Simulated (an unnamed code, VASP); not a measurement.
Two plane-wave programs on K

INCAR

```
PREC = Accurate
ENCUT = 520
EDIFF = 1E-7
ISMEAR = -1
SIGMA = 0.1
LREAL = F
LASPH = T
NELM = 80
ALGO = Normal
ISIF = 2
LWAVE = F
LCHARG = T
GGA = CA
LELF = T
LVHAR = T
NBANDS = 10
```

The input KPOINTS:

```
regular mesh
0
Gamma
  13 13 13
```

Contents of POSCAR:

```
K
1.0
    4.2607442551      0.0000000000      0.0000000000
    0.0000000000      4.2607442551      0.0000000000
    0.0000000000      0.0000000000      4.2607442551
K
1
Direct
    0.0000000000      0.0000000000      0.0000000000
```

Input for the unnamed code:

```yaml
crystal:
  lattice:
    - [4.2607442551, 0.0, 0.0]
    - [0.0, 4.2607442551, 0.0]
    - [0.0, 0.0, 4.2607442551]
  atoms:
    - { symbol: K, position: [0.0, 0.0, 0.0] }
hamiltonian:
  xc: lda
  pseudopotentials:
    kind: paw
    paw:
      K: "pseudopotentials/K.paw"
basis:
  ecutwfc: 420
  fft_grid_basis: typed
kpoints:
  mp_grid: { grid: [13, 13, 13], shift: [0, 0, 0] }
magnetization:
  spin_polarized: false
scf:
  occupations: { method: fermi_dirac, width: 0.1 }
output:
  stress: true
```

Alike in both runs: task single point; functional LDA; k mesh 13 × 13 × 13; occupations fermi-dirac, width 0.1 eV; no spin polarisation.

|  | VASP | unnamed code |
| --- | --- | --- |
| version | VASP 6.6.1 | unnamed code |
| potentials or method | VASP PAW LDA potentials, release 64 (K_sv), cutoff 520 eV | plane waves (420 eV) with PAW, scalar-relativistic |
| valence electrons in the cell | 9 | 9 |

|  | VASP | unnamed code | unnamed code less VASP |
| --- | --- | --- | --- |
| pressure (GPa) | -0.3 | -0.3 | +0.01 |

LDA's correlation is that of Perdew and Zunger in VASP and of Perdew and Wang (1992) in the unnamed code.
